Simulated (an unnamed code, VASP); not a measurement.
**AlCu5 in VASP and in the unnamed code**

Contents of INCAR:

```
SYSTEM = AlCu5
PREC = Accurate
ENCUT = 600
EDIFF = 1E-6
ISMEAR = 0
SIGMA = 0.1
LREAL = .FALSE.
LASPH = .TRUE.
NELM = 80
ALGO = Fast
ISIF = 3
LWAVE = .FALSE.
LCHARG = .FALSE.
GGA = PE
IBRION = 2
NSW = 90
EDIFFG = -0.04
```

The input KPOINTS:

```
Automatic mesh
0
G
  6 6 2
  0 0 0
```

The input POSCAR:

```
AlCu5
1.0
    2.7711390719      0.0000000000      0.0000000000
    0.0000000000      3.3444061864      0.0000000000
    0.0000000000      0.0000000000      8.0171276263
Al Cu
1 5
Direct
    0.5000000000      0.5000000000      0.5000000000
    0.5000000000      0.5000000000      0.8364114840
    0.0000000000      0.0000000000      0.6707069665
    0.0000000000      0.0000000000      0.3292930335
    0.5000000000      0.5000000000      0.1635885160
    0.0000000000      0.0000000000      0.0000000000
```

Input for the unnamed code:

```yaml
crystal:
  lattice:
    - [2.7711390719, 0.0, 0.0]
    - [0.0, 3.3444061864, 0.0]
    - [0.0, 0.0, 8.0171276263]
  atoms:
    - { symbol: Al, position: [0.5, 0.5, 0.5] }
    - { symbol: Cu, position: [0.5, 0.5, 0.836411484] }
    - { symbol: Cu, position: [0.0, 0.0, 0.6707069665] }
    - { symbol: Cu, position: [0.0, 0.0, 0.3292930335] }
    - { symbol: Cu, position: [0.5, 0.5, 0.163588516] }
    - { symbol: Cu, position: [0.0, 0.0, 0.0] }
basis:
  ecutwfc: 420
kpoints:
  mp_grid: { grid: [6, 6, 2] }
hamiltonian:
  xc: pbe
scf:
  occupations: { method: gaussian, width: 0.1 }
  lower_state_search: "off"
output:
  forces: true
  stress: true
  eigenvalues: true
relax:
  adjacent_minimum: "off"
  f_tol: 0.04
  max_steps: 70
  cell: { stress_tol: 0.4 }
```

Change from the starting cell: the structure that the rattled cell fell into.

Alike in both runs: task relaxation of cell and atoms; functional PBE; k mesh 6 × 6 × 2; occupations gaussian, width 0.1 eV; no spin polarisation.

|  | VASP | unnamed code |
| --- | --- | --- |
| version | VASP 6.6.1 | unnamed code |
| potentials or method | VASP PAW PBE potentials, release 64 (Al, Cu) | scalar-relativistic, plane waves, PAW |
| plane-wave cutoff (eV) | 600 | 420 |
| valence electrons in the cell | 58 | 98 |

The unnamed code gave:

```
gap on the k mesh at the Fermi level, each at its own relaxed structure (eV)  : none
relaxed volume (Å³/atom)                                                      : 12.38
relaxed length of the cell vector where the two differ most in proportion (Å) : 8.060
```

Q: Estimate VASP's values.

A: gap on the k mesh at the Fermi level, each at its own relaxed structure (eV): none; relaxed volume (Å³/atom): 12.43; relaxed length of the cell vector where the two differ most in proportion (Å): 8.089.

A gap of «none» marks a metal or a gap that the smearing closes. VASP's potentials hold 58 valence electrons a cell and the unnamed code's 98, so a difference there can come from the potentials and not from the codes.

The k mesh is coarse, so the values compare programs but aren't converged.

How long it took:

|  | VASP | unnamed code |
| --- | --- | --- |
| wall time | not given | 16 s |
| run on | 1 core | 4 threads |
| processor | Intel Xeon 8259CL | Intel Xeon Platinum 8259CL (Skylake/Cascade Lake) |
| launch command | `mpirun -np 1 vasp_std > vasp.out` | `dft run input.yaml --threads 4 --pin off --max-ram 8192MiB --backend cpu --events-out ev --progress --plain --runs-dir out` |

Each run was timed once on a host shared with other jobs, which can slow it. The unnamed code's time covers its whole relaxation, of 4 steps. The unnamed code was a development build.
